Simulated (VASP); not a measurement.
# TiWSe2S2 (an interface model) in VASP: single point with PBEsol+D3(BJ)

Aim: the single point of TiWSe2S2 (an interface model) with PBEsol+D3(BJ).

Program: VASP 6.6.1. These are calculated values, not measurements. Logs are shortened: lines on timing, memory, paths and dates and some standing lists are left out, and cuts for length are marked.

## (1) The cell of the first run

The cell holds layers of an interface, 6 atoms: a = 3.280 Å, b = 3.280 Å, c = 24.420 Å, α = 90.00°, β = 90.00°, γ = 120.00°.

## (2) Single point, PBEsol+D3(BJ)

Contents of INCAR:

```
PREC     = Accurate       # precision mode
ENCUT    = 400            # plane-wave cutoff, eV
EDIFF    = 1E-6           # SCF threshold, eV
ISMEAR   = 0              # smearing method
SIGMA    = 0.04           # smearing width, eV
LREAL    = F              # projectors in reciprocal space
LASPH    = T              # aspherical terms in the spheres
NELM     = 120            # most SCF steps
ALGO     = Normal         # electronic algorithm
ISIF     = 2              # what is computed and relaxed
LWAVE    = F              # write WAVECAR
LCHARG   = F              # write CHGCAR
LDIPOL   = T            
IDIPOL   = 3            
DIPOL    = 0.5 0.5 0.505
GGA      = PS             # functional
IVDW     = 12             # dispersion correction
NBANDS   = 34             # bands
GGA_COMPAT= F            
NELMDL   = -8
```

Contents of KPOINTS:

```
regular mesh
0
Gamma
  12 12 1
```

Contents of POSCAR:

```
TiWSe2S2
1.0
    3.2803609098      0.0000000000      0.0000000000
   -1.6401804549      2.8408758815      0.0000000000
    0.0000000000      0.0000000000     24.4200000000
Se W S Ti
2 1 2 1
Direct
    0.6666666667      0.3333333333      0.3160217252
    0.6666666667      0.3333333333      0.4523925333
    0.3333333333      0.6666666667      0.3842039909
    0.3333333333      0.6666666667      0.5667247941
    0.0000000000      0.0000000000      0.6853288477
    0.6666666667      0.3333333333      0.6260406395
```

Potentials or basis: VASP PAW PBE potentials, release 64 (Se, W_sv, S, Ti_sv).

On the command line:

```sh
$ cat potpaw_PBE.64/Se/POTCAR potpaw_PBE.64/W_sv/POTCAR potpaw_PBE.64/S/POTCAR potpaw_PBE.64/Ti_sv/POTCAR > POTCAR
$ mpirun -np 1 vasp_std > vasp.out
```

OUTCAR:

```text
PREC = Accurate
   ENCUT = 400
   EDIFF = 1E-6
   ISMEAR = 0
   LREAL = F
   LASPH = T
   NELM = 120
   ISIF = 2
   GGA = PS
   IVDW = 12
   NELMDL = -8
 IVDW          = 12

 ion  position               nearest neighbor table
   1  0.667  0.333  0.316-   3 2.52   3 2.52   3 2.52
   2  0.667  0.333  0.452-   3 2.52   3 2.52   3 2.52
   3  0.333  0.667  0.384-   1 2.52   1 2.52   1 2.52   2 2.52   2 2.52   2 2.52
   4  0.333  0.667  0.567-   6 2.38   6 2.38   6 2.38
   5  0.000  0.000  0.685-   6 2.38   6 2.38   6 2.38
   6  0.667  0.333  0.626-   5 2.38   5 2.38   5 2.38   4 2.38   4 2.38   4 2.38

  LATTYP: Found a hexagonal cell.
 ALAT       =     3.2803609098
 C/A-ratio  =     7.4443028287

  Lattice vectors:

 A1 = (   3.2803609098,   0.0000000000,   0.0000000000)
 A2 = (  -1.6401804549,   2.8408758815,   0.0000000000)
 A3 = (   0.0000000000,   0.0000000000,  24.4200000000)

Analysis of symmetry for initial positions (statically):
=====================================================================
 Subroutine PRICEL returns:
 Original cell was already a primitive cell.

 Routine SETGRP: Setting up the symmetry group for a
 hexagonal supercell.

 Subroutine GETGRP returns: Found  6 space group operations
 (whereof  6 operations were pure point group operations)
 out of a pool of 24 trial point group operations.

The static configuration has the point symmetry C_3v.

Analysis of symmetry for dynamics (positions and initial velocities):
=====================================================================
 Subroutine PRICEL returns:
 Original cell was already a primitive cell.

 Routine SETGRP: Setting up the symmetry group for a
 hexagonal supercell.

 Subroutine GETGRP returns: Found  6 space group operations
 (whereof  6 operations were pure point group operations)
 out of a pool of 24 trial point group operations.

The dynamic configuration has the point symmetry C_3v.

 Subroutine INISYM returns: Found  6 space group operations
 (whereof  6 operations are pure point group operations),
 and found     1 'primitive' translations

----------------------------------------------------------------------------------------

                                     Primitive cell

  volume of cell :     227.5724

  direct lattice vectors                    reciprocal lattice vectors
     3.280360910  0.000000000  0.000000000     0.304844506  0.176002057  0.000000000
    -1.640180455  2.840875882  0.000000000     0.000000000  0.352004115  0.000000000
     0.000000000  0.000000000 24.420000000     0.000000000  0.000000000  0.040950041

  length of vectors
     3.280360910  3.280360910 24.420000000     0.352004115  0.352004115  0.040950041

  position of ions in fractional coordinates (direct lattice)
     0.666666667  0.333333333  0.316021725
     0.666666667  0.333333333  0.452392533
     0.333333333  0.666666667  0.384203991
     0.333333333  0.666666667  0.566724794
     0.000000000  0.000000000  0.685328848
     0.666666667  0.333333333  0.626040639

  ion indices of the primitive-cell ions
   primitive index   ion index
                 1           1
                 2           2
                 3           3
                 4           4
                 5           5
                 6           6

----------------------------------------------------------------------------------------

 KPOINTS: regular mesh

Automatic generation of k-mesh.
 Grid dimensions read from file:
 generate k-points for:   12   12    1

 Generating k-lattice:

  Cartesian coordinates                     Fractional coordinates (reciprocal lattice)
     0.025403709  0.014666838  0.000000000     0.083333333 -0.000000000  0.000000000
     0.000000000  0.029333676  0.000000000     0.000000000  0.083333333  0.000000000
     0.000000000  0.000000000  0.040950041     0.000000000  0.000000000  1.000000000

  Length of vectors
     0.029333676  0.029333676  0.040950041

  Shift w.r.t. Gamma in fractional coordinates (k-lattice)
     0.000000000  0.000000000  0.000000000

 Subroutine IBZKPT returns following result:
 ===========================================

 Found     19 irreducible k-points:

 Following reciprocal coordinates:
            Coordinates               Weight
  0.000000  0.000000  0.000000      1.000000
  0.083333  0.000000  0.000000      6.000000
  0.166667 -0.000000  0.000000      6.000000
  0.250000  0.000000  0.000000      6.000000
  0.333333 -0.000000  0.000000      6.000000
  0.416667 -0.000000  0.000000      6.000000
[... 11 lines left out ...]
  0.333333  0.250000  0.000000     12.000000
  0.333333  0.333333  0.000000      2.000000
   k-points           NKPTS =     19   k-points in BZ     NKDIM =     19   number of bands    NBANDS=     34
   number of dos      NEDOS =    301   number of ions     NIONS =      6
   total plane-waves  NPLWV =  92160
   dimension x,y,z NGX =    24 NGY =   24 NGZ =  160
   dimension x,y,z NGXF=    48 NGYF=   48 NGZF=  320
   ions per type =               2   1   2   1
   NGX,Y,Z   is equivalent  to a cutoff of  12.16, 12.16, 10.89 a.u.
   NGXF,Y,Z  is equivalent  to a cutoff of  24.33, 24.33, 21.78 a.u.
 SYSTEM =  unknown system
   PREC   = accura    normal or accurate (medium, high low for compatibility)
   ISTART =      0    job   : 0-new  1-cont  2-samecut
   ICHARG =      2    charge: 1-file 2-atom 10-const
   ISPIN  =      1    spin polarized calculation?
   LNONCOLLINEAR =      F non collinear calculations
   LSORBIT =      F    spin-orbit coupling
   LASPH  =      T    aspherical Exc in radial PAW
   ENCUT  =  400.0 eV  29.40 Ry    5.42 a.u.   5.35  5.35 39.82*2*pi/ulx,y,z
   NELM   =    120;   NELMIN=  2; NELMDL= -8     # of ELM steps
   EDIFF  = 0.1E-05   stopping-criterion for ELM
   LREAL  =      F    real-space projection
   EDIFFG = 0.1E-04   stopping-criterion for IOM
   NSW    =      0    number of steps for IOM
   IBRION =     -1    ionic relax: 0-MD 1-quasi-New 2-CG
   NFREE  =      0    steps in history (QN), initial steepest desc. (CG)
   ISIF   =      2    stress and relaxation
   ISYM   =      2    0-nonsym 1-usesym 2-fastsym
   POTIM  = 0.5000    time-step for ionic-motion
   TEBEG  =    0.0;   TEEND  =   0.0 temperature during run
   PSTRESS=    0.0 pullay stress
   NELECT =      50.0000    total number of electrons
   NUPDOWN=      -1.0000    fix difference up-down
   EMIN   =  10.00;   EMAX   =-10.00  energy-range for DOS
   EFERMI =   0.00;   METHOD = LEGACY
   ISMEAR =     0;   SIGMA  =   0.04  broadening in eV -4-tet -1-fermi 0-gaus
   EFERMI_NEDOS =   21; number of points for ismear=-14 and -15
   IALGO  =     38    algorithm
   IMIX   =      4    mixing-type and parameters
     AMIX     =   0.40;   BMIX     =  1.00
     AMIX_MAG =   1.60;   BMIX_MAG =  1.00
  volume/ion in A,a.u.               =      37.93       255.96
  Fermi-wavevector in a.u.,A,eV,Ry     =   0.987851  1.866769 13.277252  0.975851
  Thomas-Fermi vector in A             =   2.119336
   LORBIT       =      0    0 simple, 1 ext, 2 COOP (PROOUT), +10 PAW based schemes
   GGA     = PS    functional components
   LHFCALC =     F    Hartree Fock is set to
   AEXX    =    0.0000 exact exchange contribution
   IVDW    =    12    specifies the selected vdW correction
   LEPSILON=     F    determine dielectric tensor
   LRPA    =     F    only Hartree local field effects (RPA)
 non-spin polarized calculation
 Gauss-broadening in eV      SIGMA  =   0.04
  energy-cutoff  :      400.00
  volume of cell :      227.57
 maximum number of plane-waves:      4183
 NGX is ok and might be reduce to    24
   NGX = 11   NGY = 11   NGZ = 79

 dipolmoment           0.000000      0.000000     -0.026178 electrons x Angstroem

 number of electron      49.9999991 magnetization

 dipolmoment           0.000000      0.000000      0.029585 electrons x Angstroem

 Free energy of the ion-electron system (eV)
  ---------------------------------------------------
  ext. energy  EPLUGINS =         0.00000000
  ---------------------------------------------------
  free energy    TOTEN  =       -44.28527382 eV

  energy without entropy =      -44.28399430  energy(sigma->0) =      -44.28463406

 E-fermi :   0.2359     XC(G=0):  -5.7615

 val. band max:        0.2170149317   @ k =   0.0000   0.0000   0.0000
 cond. band min:       0.2470780983   @ k =   0.3333   0.3333   0.0000
 fundamental gap:      0.0300631666
 Fermi energy:         0.2358915180

 k-point     1 :       0.0000    0.0000    0.0000
  band No.  band energies     occupation
      1     -73.6819      2.00000
      2     -56.8324      2.00000
      3     -37.9369      2.00000
      4     -37.8050      2.00000
      5     -37.8050      2.00000
      6     -33.1994      2.00000
[... 26 lines left out ...]
     33       4.2303      0.00000
     34       4.2303      0.00000

 k-point     2 :       0.0833    0.0000    0.0000
  band No.  band energies     occupation
      1     -73.6812      2.00000
      2     -56.8309      2.00000
      3     -37.9337      2.00000
      4     -37.8215      2.00000
      5     -37.8088      2.00000
      6     -33.1966      2.00000
[... 26 lines left out ...]
     33       3.9133      0.00000
     34       4.1647      0.00000

 k-point     3 :       0.1667   -0.0000    0.0000
  band No.  band energies     occupation
      1     -73.6792      2.00000
      2     -56.8270      2.00000
      3     -37.9250      2.00000
      4     -37.8665      2.00000
      5     -37.8194      2.00000
      6     -33.1891      2.00000
[... 26 lines left out ...]
     33       3.8684      0.00000
     34       4.0888      0.00000

 k-point     4 :       0.2500    0.0000    0.0000
  band No.  band energies     occupation
      1     -73.6764      2.00000
      2     -56.8218      2.00000
      3     -37.9274      2.00000
      4     -37.9131      2.00000
      5     -37.8337      2.00000
      6     -33.2268      2.00000
[... 26 lines left out ...]
     33       3.9924      0.00000
     34       4.3681      0.00000

 k-point     5 :       0.3333   -0.0000    0.0000
  band No.  band energies     occupation
      1     -73.6737      2.00000
      2     -56.8164      2.00000
      3     -37.9877      2.00000
      4     -37.9012      2.00000
      5     -37.8481      2.00000
      6     -33.2765      2.00000
[... 436 lines left out ...]
 k-point    17 :       0.2500    0.2500    0.0000
  band No.  band energies     occupation
      1     -73.6710      2.00000
      2     -56.8111      2.00000
      3     -38.0026      2.00000
      4     -37.9081      2.00000
      5     -37.8893      2.00000
      6     -33.2873      2.00000
[... 26 lines left out ...]
     33       4.4535      0.00000
     34       5.1039      0.00000

 k-point    18 :       0.3333    0.2500    0.0000
  band No.  band energies     occupation
      1     -73.6700      2.00000
      2     -56.8092      2.00000
      3     -38.0057      2.00000
      4     -37.9323      2.00000
      5     -37.8849      2.00000
      6     -33.2888      2.00000
[... 26 lines left out ...]
     33       4.3387      0.00000
     34       5.1667      0.00000

 k-point    19 :       0.3333    0.3333    0.0000
  band No.  band energies     occupation
      1     -73.6696      2.00000
      2     -56.8084      2.00000
      3     -37.9870      2.00000
      4     -37.9612      2.00000
      5     -37.8833      2.00000
      6     -33.2640      2.00000
[... 26 lines left out ...]
     33       3.9757      0.00000
     34       5.3281      0.00000

------------------------ aborting loop because EDIFF is reached ----------------------------------------

 vacuum level on the upper side and lower side of the slab       (xc-potential included)         0.119        -0.450

 Edisp (eV)   -1.97989

 E8    (eV) :    -1.3191

  FORCE on cell =-STRESS in cart. coord.  units (eV):
  Direction    XX          YY          ZZ          XY          YZ          ZX
  --------------------------------------------------------------------------------------
  -------------------------------------------------------------------------------------
  Total      -0.57396    -0.57396     0.12770     0.00000    -0.00000     0.00000
  in kB      -4.04088    -4.04088     0.89902     0.00000    -0.00000     0.00000
  external pressure =       -2.39 kB  Pullay stress =        0.00 kB

 VOLUME and BASIS-vectors are now :
 -----------------------------------------------------------------------------
  energy-cutoff  :      400.00
  volume of cell :      227.57
      direct lattice vectors                 reciprocal lattice vectors
     3.280360910  0.000000000  0.000000000     0.304844506  0.176002057  0.000000000
    -1.640180455  2.840875882  0.000000000     0.000000000  0.352004115  0.000000000
     0.000000000  0.000000000 24.420000000     0.000000000  0.000000000  0.040950041

 POSITION                                       TOTAL-FORCE (eV/Angst)
 -----------------------------------------------------------------------------------
      1.64018      0.94696      7.71725        -0.000000     -0.000000     -0.063434
      1.64018      0.94696     11.04743         0.000000      0.000000      0.056633
     -0.00000      1.89392      9.38226        -0.000000     -0.000000      0.004499
     -0.00000      1.89392     13.83942         0.000000     -0.000000     -0.016033
      0.00000      0.00000     16.73573         0.000000     -0.000000      0.023880
      1.64018      0.94696     15.28791        -0.000000      0.000000     -0.005545
 -----------------------------------------------------------------------------------
    total drift:                                0.000000      0.000000     -0.000785

  FREE ENERGIE OF THE ION-ELECTRON SYSTEM (eV)
  ---------------------------------------------------
  free  energy   TOTEN  =       -46.2651625910 eV

  energy  without entropy=      -46.2638830729  energy(sigma->0) =      -46.26452283

 vacuum level on the upper side and lower side of the slab         5.871         5.286
```

It took 4.4 min on 1 thread of Intel Xeon 8481C, shared host; peak memory 0.36 GiB.

Results:

| Item | Value |
| --- | --- |
| Free energy | -46.2652 eV |
| Largest force | 0.063 eV/Å |
| Band gap on the k mesh | zero (bands 25 and 26 overlap by 0.41 eV) |
| Dispersion energy per atom | -0.330 eV |

Forces in eV/Å, atoms in the order of the input:
```
Se   0.000  0.000 -0.063
Se   0.000  0.000  0.057
W    0.000  0.000  0.004
S    0.000  0.000 -0.016
S    0.000  0.000  0.024
Ti   0.000  0.000 -0.006
```

Caveat: the PAW data sets were made with another functional, which shifts forces and pressure a little; spin-orbit coupling is left out, which moves the levels of the heavy elements.

The gap in the log of VASP goes by the Fermi energy; the results here count the filled bands.